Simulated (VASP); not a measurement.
# Al2Cu (I4/mcm) in VASP: settings compared

The runs below take Al2Cu through single point, with PBEsol+D3(BJ), PBEsol+D4, PBEsol.

Program: VASP 6.6.1. These are calculated values, not measurements. Logs are shortened: lines on timing, memory, paths and dates and some standing lists are left out, and cuts for length are marked.

## (1) The cell of the first run

The structure is tetragonal, space group I4/mcm (No. 140). Conventional cell: a = 5.929 Å, b = 5.929 Å, c = 4.779 Å, α = 90.00°, β = 90.00°, γ = 90.00°. Cu (site symmetry 422) has 2 Cu at 2.39 Å and 8 Al at 2.53 Å within 3.2 Å. Al (site symmetry m2m) has 4 Cu at 2.53 Å and 11 Al at 2.66 to 3.16 Å within 3.3 Å.

## (2) Single point, PBEsol+D3(BJ)

Input file INCAR:

```
SYSTEM = Al2Cu
ALGO = Normal ; EDIFF = 1E-6
ENCUT = 520 ; GGA = PS
ISIF = 2 ; ISMEAR = -1
IVDW = 12 ; LASPH = .TRUE.
LCHARG = .FALSE. ; LREAL = .FALSE.
LWAVE = .FALSE. ; NBANDS = 26
NELM = 60 ; PREC = Accurate
SIGMA = 0.05
```

Input file KPOINTS:

```
k-points
0
G
  7 7 7
  0 0 0
```

Input file POSCAR:

```
Al2Cu
1.0
   -2.9646981045      2.9646981045      2.3894755120
    2.9646981045     -2.9646981045      2.3894755120
    2.9646981045      2.9646981045     -2.3894755120
Cu Al
2 4
Direct
    0.2500000000      0.2500000000      0.0000000000
    0.7500000000      0.7500000000      0.0000000000
    0.3413919101      0.1586080899      0.5000000000
    0.8413919101      0.3413919101      0.1827838202
    0.6586080899      0.8413919101      0.5000000000
    0.1586080899      0.6586080899      0.8172161798
```

Potentials or basis: VASP PAW PBE potentials, release 64 (Cu, Al).

Started as:

```sh
$ cat potpaw_PBE.64/Cu/POTCAR potpaw_PBE.64/Al/POTCAR > POTCAR
$ mpirun -np 1 vasp_std > vasp.out
```

OUTCAR:

```text
SYSTEM = Al2Cu
   EDIFF = 1E-6
   ENCUT = 520
   GGA = PS
   ISIF = 2
   ISMEAR = -1
   IVDW = 12
   LASPH = .TRUE.
   LREAL = .FALSE.
   NELM = 60
   PREC = Accurate
 IVDW          = 12

 ion  position               nearest neighbor table
   1  0.250  0.250  0.000-   2 2.39   2 2.39   4 2.53   3 2.53   4 2.53   6 2.53   3 2.53   6 2.53
                             5 2.53   5 2.53
   2  0.750  0.750  0.000-   1 2.39   1 2.39   3 2.53   4 2.53   5 2.53   6 2.53   5 2.53   3 2.53
                             6 2.53   4 2.53
   3  0.341  0.159  0.500-   2 2.53   1 2.53   1 2.53   2 2.53   5 2.66   5 2.84   5 2.84   6 3.04
                             4 3.04   6 3.04   4 3.04   4 3.16   4 3.16   6 3.16   6 3.16
   4  0.841  0.341  0.183-   1 2.53   2 2.53   2 2.53   1 2.53   6 2.66   6 2.84   6 2.84   3 3.04
                             5 3.04   3 3.04   5 3.04   5 3.16   3 3.16   3 3.16   5 3.16
   5  0.659  0.841  0.500-   1 2.53   2 2.53   2 2.53   1 2.53   3 2.66   3 2.84   3 2.84   6 3.04
                             4 3.04   6 3.04   4 3.04   4 3.16   6 3.16   6 3.16   4 3.16
   6  0.159  0.659  0.817-   2 2.53   1 2.53   1 2.53   2 2.53   4 2.66   4 2.84   4 2.84   3 3.04
                             5 3.04   5 3.04   3 3.04   3 3.16   5 3.16   3 3.16   5 3.16

  LATTYP: Found a body centered tetragonal cell.
 ALAT       =     5.9293962090
 C/A-ratio  =     0.8059759975

  Lattice vectors:

 A1 = (  -2.9646981045,   2.9646981045,   2.3894755120)
 A2 = (   2.9646981045,  -2.9646981045,   2.3894755120)
 A3 = (   2.9646981045,   2.9646981045,  -2.3894755120)

Analysis of symmetry for initial positions (statically):
=====================================================================
 Subroutine PRICEL returns:
 Original cell was already a primitive cell.

 Routine SETGRP: Setting up the symmetry group for a
 body centered tetragonal supercell.

 Subroutine GETGRP returns: Found 16 space group operations
 (whereof  8 operations were pure point group operations)
 out of a pool of 16 trial point group operations.

The static configuration has the point symmetry C_4h.
 The point group associated with its full space group is D_4h.

Analysis of symmetry for dynamics (positions and initial velocities):
=====================================================================
 Subroutine PRICEL returns:
 Original cell was already a primitive cell.

 Routine SETGRP: Setting up the symmetry group for a
 body centered tetragonal supercell.

 Subroutine GETGRP returns: Found 16 space group operations
 (whereof  8 operations were pure point group operations)
 out of a pool of 16 trial point group operations.

The dynamic configuration has the point symmetry C_4h.
 The point group associated with its full space group is D_4h.

 Subroutine INISYM returns: Found 16 space group operations
 (whereof  8 operations are pure point group operations),
 and found     1 'primitive' translations

----------------------------------------------------------------------------------------

                                     Primitive cell

  volume of cell :      84.0086

  direct lattice vectors                    reciprocal lattice vectors
    -2.964698105  2.964698105  2.389475512     0.000000000  0.168651236  0.209250941
     2.964698105 -2.964698105  2.389475512     0.168651236  0.000000000  0.209250941
     2.964698105  2.964698105 -2.389475512     0.168651236  0.168651236  0.000000000

  length of vectors
     4.825812152  4.825812152  4.825812152     0.268754899  0.268754899  0.238508865

  position of ions in fractional coordinates (direct lattice)
     0.250000000  0.250000000  0.000000000
     0.750000000  0.750000000  0.000000000
     0.341391910  0.158608090  0.500000000
     0.841391910  0.341391910  0.182783820
     0.658608090  0.841391910  0.500000000
     0.158608090  0.658608090  0.817216180

  ion indices of the primitive-cell ions
   primitive index   ion index
                 1           1
                 2           2
                 3           3
                 4           4
                 5           5
                 6           6

----------------------------------------------------------------------------------------

 KPOINTS: k-points

Automatic generation of k-mesh.
 Grid dimensions read from file:
 generate k-points for:    7    7    7

 Generating k-lattice:

  Cartesian coordinates                     Fractional coordinates (reciprocal lattice)
     0.000000000  0.024093034  0.029892992     0.142857143  0.000000000 -0.000000000
     0.024093034  0.000000000  0.029892992     0.000000000  0.142857143 -0.000000000
     0.024093034  0.024093034  0.000000000     0.000000000  0.000000000  0.142857143

  Length of vectors
     0.038393557  0.038393557  0.034072695

  Shift w.r.t. Gamma in fractional coordinates (k-lattice)
     0.000000000  0.000000000  0.000000000

 Subroutine IBZKPT returns following result:
 ===========================================

 Found     40 irreducible k-points:

 Following reciprocal coordinates:
            Coordinates               Weight
  0.000000  0.000000  0.000000      1.000000
  0.142857  0.000000  0.000000      8.000000
  0.285714 -0.000000  0.000000      8.000000
  0.428571 -0.000000  0.000000      8.000000
  0.142857  0.142857  0.000000      8.000000
  0.285714  0.142857  0.000000     16.000000
[... 16 lines left out ...]
 -0.142857  0.285714  0.142857      8.000000
 -0.428571  0.428571  0.142857      8.000000
 [... further k-points ...]
   k-points           NKPTS =     40   k-points in BZ     NKDIM =     40   number of bands    NBANDS=     26
   number of dos      NEDOS =    301   number of ions     NIONS =      6
   total plane-waves  NPLWV =  46656
   dimension x,y,z NGX =    36 NGY =   36 NGZ =   36
   dimension x,y,z NGXF=    72 NGYF=   72 NGZF=   72
   ions per type =               2   4
   NGX,Y,Z   is equivalent  to a cutoff of  12.40, 12.40, 12.40 a.u.
   NGXF,Y,Z  is equivalent  to a cutoff of  24.80, 24.80, 24.80 a.u.
 SYSTEM =  Al2Cu
   PREC   = accura    normal or accurate (medium, high low for compatibility)
   ISTART =      0    job   : 0-new  1-cont  2-samecut
   ICHARG =      2    charge: 1-file 2-atom 10-const
   ISPIN  =      1    spin polarized calculation?
   LNONCOLLINEAR =      F non collinear calculations
   LSORBIT =      F    spin-orbit coupling
   LASPH  =      T    aspherical Exc in radial PAW
   ENCUT  =  520.0 eV  38.22 Ry    6.18 a.u.   8.97  8.97  8.97*2*pi/ulx,y,z
   NELM   =     60;   NELMIN=  2; NELMDL= -5     # of ELM steps
   EDIFF  = 0.1E-05   stopping-criterion for ELM
   LREAL  =      F    real-space projection
   EDIFFG = 0.1E-04   stopping-criterion for IOM
   NSW    =      0    number of steps for IOM
   IBRION =     -1    ionic relax: 0-MD 1-quasi-New 2-CG
   NFREE  =      0    steps in history (QN), initial steepest desc. (CG)
   ISIF   =      2    stress and relaxation
   ISYM   =      2    0-nonsym 1-usesym 2-fastsym
   POTIM  = 0.5000    time-step for ionic-motion
   TEBEG  =    0.0;   TEEND  =   0.0 temperature during run
   PSTRESS=    0.0 pullay stress
   NELECT =      34.0000    total number of electrons
   NUPDOWN=      -1.0000    fix difference up-down
   EMIN   =  10.00;   EMAX   =-10.00  energy-range for DOS
   EFERMI =   0.00;   METHOD = LEGACY
   ISMEAR =    -1;   SIGMA  =   0.05  broadening in eV -4-tet -1-fermi 0-gaus
   EFERMI_NEDOS =   21; number of points for ismear=-14 and -15
   IALGO  =     38    algorithm
   IMIX   =      4    mixing-type and parameters
     AMIX     =   0.40;   BMIX     =  1.00
     AMIX_MAG =   1.60;   BMIX_MAG =  1.00
  volume/ion in A,a.u.               =      14.00        94.49
  Fermi-wavevector in a.u.,A,eV,Ry     =   1.210951  2.288366 19.951620  1.466403
  Thomas-Fermi vector in A             =   2.346482
   LORBIT       =      0    0 simple, 1 ext, 2 COOP (PROOUT), +10 PAW based schemes
   GGA     = PS    functional components
   LHFCALC =     F    Hartree Fock is set to
   AEXX    =    0.0000 exact exchange contribution
   IVDW    =    12    specifies the selected vdW correction
   LEPSILON=     F    determine dielectric tensor
   LRPA    =     F    only Hartree local field effects (RPA)
 non-spin polarized calculation
  energy-cutoff  :      520.00
  volume of cell :       84.01
 maximum number of plane-waves:      2282
   NGX = 17   NGY = 17   NGZ = 17

 number of electron      34.0000044 magnetization

 Free energy of the ion-electron system (eV)
  ---------------------------------------------------
  ext. energy  EPLUGINS =         0.00000000
  ---------------------------------------------------
  free energy    TOTEN  =       -25.98247029 eV

  energy without entropy =      -25.97306487  energy(sigma->0) =      -25.97776758

 E-fermi :   8.6892     XC(G=0): -11.2145

 val. band max:        8.5871635633   @ k =   0.0000   0.0000   0.0000
 cond. band min:       8.6973168348   @ k =  -0.2857  -0.4286   0.2857
 fundamental gap:      0.1101532715
 Fermi energy:         8.6892477295

 k-point     1 :       0.0000    0.0000    0.0000
  band No.  band energies     occupation
      1      -2.6096      2.00000
      2       2.9794      2.00000
      3       3.1608      2.00000
      4       3.1608      2.00000
      5       3.1745      2.00000
      6       4.1359      2.00000
[... 18 lines left out ...]
     25      14.0836      0.00000
     26      14.7075      0.00000

 k-point     2 :       0.1429    0.0000    0.0000
  band No.  band energies     occupation
      1      -2.3873      2.00000
      2       2.9651      2.00000
      3       3.0979      2.00000
      4       3.1534      2.00000
      5       3.2272      2.00000
      6       4.0968      2.00000
[... 18 lines left out ...]
     25      14.3345      0.00000
[... 608 lines left out ...]
     25      15.1404      0.00000
     26      15.4985      0.00000

 k-point    24 :      -0.4286    0.4286    0.1429
  band No.  band energies     occupation
      1      -0.9013      2.00000
      2       0.2732      2.00000
      3       3.0259      2.00000
      4       3.2038      2.00000
      5       3.4874      2.00000
      6       3.6154      2.00000
[... 18 lines left out ...]
     25      14.9174      0.00000
     26      15.1520      0.00000

 [... further k-points ...]

------------------------ aborting loop because EDIFF is reached ----------------------------------------

 Edisp (eV)   -2.37085

 E8    (eV) :    -1.5792

  FORCE on cell =-STRESS in cart. coord.  units (eV):
  Direction    XX          YY          ZZ          XY          YZ          ZX
  --------------------------------------------------------------------------------------
  -------------------------------------------------------------------------------------
  Total      -0.29650    -0.29650    -0.31471     0.00000    -0.00000     0.00000
  in kB      -5.65469    -5.65469    -6.00204     0.00000    -0.00000     0.00000
  external pressure =       -5.77 kB  Pullay stress =        0.00 kB

 VOLUME and BASIS-vectors are now :
 -----------------------------------------------------------------------------
  energy-cutoff  :      520.00
  volume of cell :       84.01
      direct lattice vectors                 reciprocal lattice vectors
    -2.964698105  2.964698105  2.389475512     0.000000000  0.168651236  0.209250941
     2.964698105 -2.964698105  2.389475512     0.168651236  0.000000000  0.209250941
     2.964698105  2.964698105 -2.389475512     0.168651236  0.168651236  0.000000000

 POSITION                                       TOTAL-FORCE (eV/Angst)
 -----------------------------------------------------------------------------------
      0.00000      0.00000      1.19474         0.000000      0.000000     -0.000000
      0.00000      0.00000      3.58421         0.000000     -0.000000     -0.000000
      0.94045      2.02425      0.00000         0.000288     -0.000288     -0.000000
     -0.94045      2.02425      2.38948        -0.000288     -0.000288     -0.000000
      2.02425      0.94045      2.38948        -0.000288      0.000288     -0.000000
      3.90515      0.94045      0.00000         0.000288      0.000288      0.000000
 -----------------------------------------------------------------------------------
    total drift:                                0.000000     -0.000000      0.000000

  FREE ENERGIE OF THE ION-ELECTRON SYSTEM (eV)
  ---------------------------------------------------
  free  energy   TOTEN  =       -28.3533191885 eV

  energy  without entropy=      -28.3439137708  energy(sigma->0) =      -28.34861648
```

It took 75 s on 1 thread of Intel Xeon Platinum 8488C (Sapphire Rapids), shared host; peak memory 0.25 GiB.

What came out:

```yaml
Free_energy: -28.3533 eV
Pressure: -0.6 GPa
Band_gap_on_the_k_mesh: zero (bands 17 and 18 overlap by 3.75 eV)
Dispersion_energy_per_atom: -0.395 eV
```

Levels at points of the mesh, in eV from the Fermi level:
```
           k point  band 13  band 14  band 15  band 16  band 17  band 18  band 19  band 20  band 21  band 22
(0.00, 0.00, 0.00)    -3.18    -2.14    -1.59    -1.41    -1.41    -0.99    -0.22    -0.10     1.52     1.52
```

Caveat: three body term missing; the PAW data sets were made with another functional, which shifts forces and pressure a little.

(Part 1 of 2 ends here.)

The gap in the log of VASP goes by the Fermi energy; the results here count the filled bands.